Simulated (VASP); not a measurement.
# CdS (Fm-3m) in VASP: elastic constants with r2SCAN

Aim: the elastic constants of CdS with r2SCAN.

Program: VASP 6.6.1. These are calculated values, not measurements. Logs are shortened: lines on timing, memory, paths and dates and some standing lists are left out, and cuts for length are marked.

### Step 1. The cell of the first run

It takes space group Fm-3m (No. 225, cubic). Conventional cell: a = 5.325 Å, b = 5.325 Å, c = 5.325 Å, α = 90.00°, β = 90.00°, γ = 90.00°. Cd (site symmetry m-3m) has 6 S at 2.66 Å within 3.5 Å. Within 3.5 Å of S (site symmetry m-3m) lie 6 Cd at 2.66 Å.

### Step 2. Elastic constants, r2SCAN

Input file INCAR:

```
PREC = Accurate
ENCUT = 600
EDIFF = 1E-8
ISMEAR = 0
SIGMA = 0.01
LREAL = False
LASPH = True
NELM = 100
ALGO = Normal
ISIF = 3
LWAVE = False
LCHARG = True
METAGGA = R2SCAN
LMIXTAU = True
NBANDS = 16
IBRION = 6
NFREE = 2
POTIM = 0.015
NSW = 1
```

Input file KPOINTS:

```
Automatic mesh
0
Gamma
  8 8 8
```

Input file POSCAR:

```
CdS
1.0
    0.0000000000      2.6623133002      2.6623133002
    2.6623133002      0.0000000000      2.6623133002
    2.6623133002      2.6623133002      0.0000000000
Cd S
1 1
Direct
    0.0000000000      0.0000000000      0.0000000000
    0.5000000000      0.5000000000      0.5000000000
```

Potentials or basis: VASP PAW PBE potentials, release 64 (Cd, S).

Launch:

```console
> cat potpaw_PBE.64/Cd/POTCAR potpaw_PBE.64/S/POTCAR > POTCAR
> mpirun -np 1 vasp_std > vasp.out
```

OUTCAR:

```text
PREC = Accurate
   ENCUT = 600
   EDIFF = 1E-8
   ISMEAR = 0
   LREAL = False
   LASPH = True
   NELM = 100
   ISIF = 3
   METAGGA = R2SCAN
   IBRION = 6
   NFREE = 2
   POTIM = 0.015
   NSW = 1

 ion  position               nearest neighbor table
   1  0.000  0.000  0.000-   2 2.66   2 2.66   2 2.66   2 2.66   2 2.66   2 2.66
   2  0.500  0.500  0.500-   1 2.66   1 2.66   1 2.66   1 2.66   1 2.66   1 2.66

  LATTYP: Found a face centered cubic cell.
 ALAT       =     5.3246266004

  Lattice vectors:

 A1 = (   0.0000000000,   2.6623133002,   2.6623133002)
 A2 = (   2.6623133002,   0.0000000000,   2.6623133002)
 A3 = (   2.6623133002,   2.6623133002,   0.0000000000)

Analysis of symmetry for initial positions (statically):
=====================================================================
 Subroutine PRICEL returns:
 Original cell was already a primitive cell.

 Routine SETGRP: Setting up the symmetry group for a
 face centered cubic supercell.

 Subroutine GETGRP returns: Found 48 space group operations
 (whereof 48 operations were pure point group operations)
 out of a pool of 48 trial point group operations.

The static configuration has the point symmetry O_h .

Analysis of symmetry for dynamics (positions and initial velocities):
=====================================================================
 Subroutine PRICEL returns:
 Original cell was already a primitive cell.

 Routine SETGRP: Setting up the symmetry group for a
 face centered cubic supercell.

 Subroutine GETGRP returns: Found 48 space group operations
 (whereof 48 operations were pure point group operations)
 out of a pool of 48 trial point group operations.

The dynamic configuration has the point symmetry O_h .

 Subroutine INISYM returns: Found 48 space group operations
 (whereof 48 operations are pure point group operations),
 and found     1 'primitive' translations

----------------------------------------------------------------------------------------

                                     Primitive cell

  volume of cell :      37.7405

  direct lattice vectors                    reciprocal lattice vectors
     0.000000000  2.662313300  2.662313300    -0.187806597  0.187806597  0.187806597
     2.662313300  0.000000000  2.662313300     0.187806597 -0.187806597  0.187806597
     2.662313300  2.662313300  0.000000000     0.187806597  0.187806597 -0.187806597

  length of vectors
     3.765079576  3.765079576  3.765079576     0.325290567  0.325290567  0.325290567

  position of ions in fractional coordinates (direct lattice)
     0.000000000  0.000000000  0.000000000
     0.500000000  0.500000000  0.500000000

  ion indices of the primitive-cell ions
   primitive index   ion index
                 1           1
                 2           2

----------------------------------------------------------------------------------------

 KPOINTS: Automatic mesh

Automatic generation of k-mesh.
 Grid dimensions read from file:
 generate k-points for:    8    8    8

 Generating k-lattice:

  Cartesian coordinates                     Fractional coordinates (reciprocal lattice)
    -0.023475825  0.023475825  0.023475825     0.125000000  0.000000000  0.000000000
     0.023475825 -0.023475825  0.023475825     0.000000000  0.125000000  0.000000000
     0.023475825  0.023475825 -0.023475825     0.000000000  0.000000000  0.125000000

  Length of vectors
     0.040661321  0.040661321  0.040661321
[... 101 lines left out ...]
  free energy    TOTEN  =       -29.45698277 eV

  energy without entropy =      -29.45698277  energy(sigma->0) =      -29.45698277

------------------------ aborting loop because EDIFF is reached ----------------------------------------

  FORCE on cell =-STRESS in cart. coord.  units (eV):
  Direction    XX          YY          ZZ          XY          YZ          ZX
  --------------------------------------------------------------------------------------
  -------------------------------------------------------------------------------------
  Total        1.7880417      1.7880417      1.7880417      0.0000000      0.0000000      0.0000000
  in kB       75.9068112     75.9068112     75.9068112      0.0000000      0.0000000      0.0000000
  external PRESSURE =      75.9068112 kB  Pullay stress =       0.0000000 kB
[... 89 lines left out ...]
  FREE ENERGIE OF THE ION-ELECTRON SYSTEM (eV)
  ---------------------------------------------------
  free  energy   TOTEN  =       -29.4244422749 eV

  energy  without entropy=      -29.4244422749  energy(sigma->0) =      -29.42444227

[... ionic steps 4 to 14 ...]

--------------------------------------- Ionic step       15  -------------------------------------------

 number of electron      18.0000000 magnetization

------------------------ aborting loop because EDIFF is reached ----------------------------------------
[... 67 lines left out ...]
--------------------------------------- Ionic step       17  -------------------------------------------

 number of electron      17.9999999 magnetization

 Free energy of the ion-electron system (eV)
  ---------------------------------------------------
  ext. energy  EPLUGINS =         0.00000000
  ---------------------------------------------------
  free energy    TOTEN  =       -29.45662988 eV

  energy without entropy =      -29.45662988  energy(sigma->0) =      -29.45662988

 E-fermi :   3.5725     XC(G=0): -11.3942

 val. band max:        3.5120190572   @ k =   0.5000   0.0000   0.0000
 cond. band min:       4.2297711369   @ k =   0.5000   0.5000   0.0000
 fundamental gap:      0.7177520797
 Fermi energy:         3.5724877146

 k-point     1 :       0.0000    0.0000    0.0000
  band No.  band energies     occupation
      1     -10.3945      2.00000
      2      -4.5303      2.00000
      3      -4.5297      2.00000
      4      -4.5255      2.00000
      5      -4.5255      2.00000
      6      -4.5253      2.00000
[... 433 lines left out ...]
      3      -4.6863      2.00000
      4      -4.6180      2.00000
      5      -4.2570      2.00000
      6      -4.1423      2.00000
[... 8 lines left out ...]
     15      17.1004      0.00000
     16      19.2243      0.00000

 [... further k-points ...]

------------------------ aborting loop because EDIFF is reached ----------------------------------------

  FORCE on cell =-STRESS in cart. coord.  units (eV):
  Direction    XX          YY          ZZ          XY          YZ          ZX
  --------------------------------------------------------------------------------------
  -------------------------------------------------------------------------------------
  Total        1.7951858      1.7874273      1.7874273      0.0000000      0.0000000      0.0000000
  in kB       76.2100969     75.8807267     75.8807267      0.0000000      0.0000000      0.0000000
  external PRESSURE =      75.9905168 kB  Pullay stress =       0.0000000 kB
[... 17 lines left out ...]
  FREE ENERGIE OF THE ION-ELECTRON SYSTEM (eV)
  ---------------------------------------------------
  free  energy   TOTEN  =       -29.4566298782 eV

  energy  without entropy=      -29.4566298782  energy(sigma->0) =      -29.45662988

 INTERNAL STRAIN TENSORS FROM STRAINED CELLS
 ============================================

 INTERNAL STRAIN TENSOR FOR ION    1 for displacements in x,y,z  (eV/Angst):
          X           Y           Z          XY          YZ          ZX
  --------------------------------------------------------------------------------
  x    -0.00000     0.00000    -0.00000     0.00000    -0.00000     0.00000
  y     0.00000     0.00000     0.00000     0.00000    -0.00000     0.00000
  z    -0.00000    -0.00000     0.00000     0.00000    -0.00000     0.00000

 INTERNAL STRAIN TENSORS FROM DISPLACED ATOMS
 ============================================

 INTERNAL STRAIN TENSOR FOR ION    1 for displacements in x,y,z  (eV/Angst):
          X           Y           Z          XY          YZ          ZX
  --------------------------------------------------------------------------------
  x     0.00000     0.00000     0.00000     0.00000     0.00000     0.00000
  y     0.00000     0.00000     0.00000     0.00000     0.00000     0.00000
  z     0.00000     0.00000     0.00000     0.00000     0.00000     0.00000

 INTERNAL STRAIN TENSOR FOR ION    2 for displacements in x,y,z  (eV/Angst):
          X           Y           Z          XY          YZ          ZX
  --------------------------------------------------------------------------------
  x     0.00000     0.00000     0.00000     0.00000     0.00000     0.00000
  y     0.00000     0.00000     0.00000     0.00000     0.00000     0.00000
  z     0.00000     0.00000     0.00000     0.00000     0.00000     0.00000

 Eigenvectors and eigenvalues of the dynamical matrix
 ----------------------------------------------------

   1 f  =    5.548765 THz    34.863917 2PiTHz  185.086870 cm-1    22.947837 meV
             X         Y         Z           dx          dy          dz
      0.000000  0.000000  0.000000     0.000000    0.470277    0.000000
      2.662313  2.662313  2.662313     0.000000   -0.882519    0.000000
[... 21 lines left out ...]
   6 f/i=    0.005243 THz     0.032945 2PiTHz    0.174899 cm-1     0.021685 meV
             X         Y         Z           dx          dy          dz
      0.000000  0.000000  0.000000     0.000000   -0.882519    0.000000
      2.662313  2.662313  2.662313     0.000000   -0.470277    0.000000

--------------------------------------------------------------------------------------------------------

 ELASTIC MODULI CONTR FROM IONIC RELAXATION (kBar)
 Direction    XX          YY          ZZ          XY          YZ          ZX
 --------------------------------------------------------------------------------
 XX           0.0000      0.0000      0.0000      0.0000      0.0000      0.0000
 YY           0.0000      0.0000      0.0000      0.0000      0.0000      0.0000
 ZZ           0.0000      0.0000      0.0000      0.0000      0.0000      0.0000
 XY           0.0000      0.0000      0.0000      0.0000      0.0000      0.0000
 YZ           0.0000      0.0000      0.0000      0.0000      0.0000      0.0000
 ZX           0.0000      0.0000      0.0000      0.0000      0.0000      0.0000
 --------------------------------------------------------------------------------

 TOTAL ELASTIC MODULI (kBar)
 Direction    XX          YY          ZZ          XY          YZ          ZX
 --------------------------------------------------------------------------------
 XX        1975.6401    644.0762    644.0762      0.0000      0.0000      0.0000
 YY         644.0762   1975.6401    644.0762      0.0000      0.0000      0.0000
 ZZ         644.0762    644.0762   1975.6401      0.0000      0.0000     -0.0000
 XY           0.0000      0.0000      0.0000    375.0536     -0.0000      0.0000
 YZ           0.0000      0.0000      0.0000     -0.0000    375.0536      0.0000
 ZX           0.0000      0.0000     -0.0000      0.0000      0.0000    375.0536
 --------------------------------------------------------------------------------
```

Wall time 1.6 h (1 thread of Oxide Virtual Turin-like, shared host); peak memory 0.29 GiB.

Results:

```
Elastic constants C11, C12, C44                         : 205, 72, 38 GPa
Voigt bulk modulus                                      : 116 GPa
Highest phonon frequency at Γ, LO-TO splitting left out : 185 cm⁻¹
```

Phonon frequencies in cm⁻¹ (negative: imaginary):
| q point | frequencies |
| --- | --- |
| (0.000, 0.000, 0.000) | 0 0 0 185 185 185 |

Elastic tensor in Voigt notation (GPa, in the Cartesian axes of the cell as first typed):
```
205  72  72   0   0   0
 72 205  72   0   0   0
 72  72 205   0   0   0
  0   0   0  38   0   0
  0   0   0   0  38   0
  0   0   0   0   0  38
```

Clamped-ion elastic tensor (GPa):
```
205  72  72   0   0   0
 72 205  72   0   0   0
 72  72 205   0   0   0
  0   0   0  38   0   0
  0   0   0   0  38   0
  0   0   0   0   0  38
```

On the elastic constants: the cell is under a pressure of 7.6 GPa, the mean of the first three numbers on the first "in kB" line of OUTCAR. By the convention of its IBRION = 6 tables, VASP leaves the pressure out of the nine constants of the upper-left block (C11, C12, …, C33). The slopes of stress against strain, which give the moduli and decide stability, include it. So 7.6 GPa was added to those nine, and the others, such as C44, are unchanged. That makes C11 205 GPa in place of 198, and the Voigt bulk modulus 116 GPa in place of 109. The table in the OUTCAR excerpt is as VASP printed it.

Caveat: the cell is under stress, which shifts elastic constants; the PAW data sets were made with another functional, which shifts forces and pressure a little.
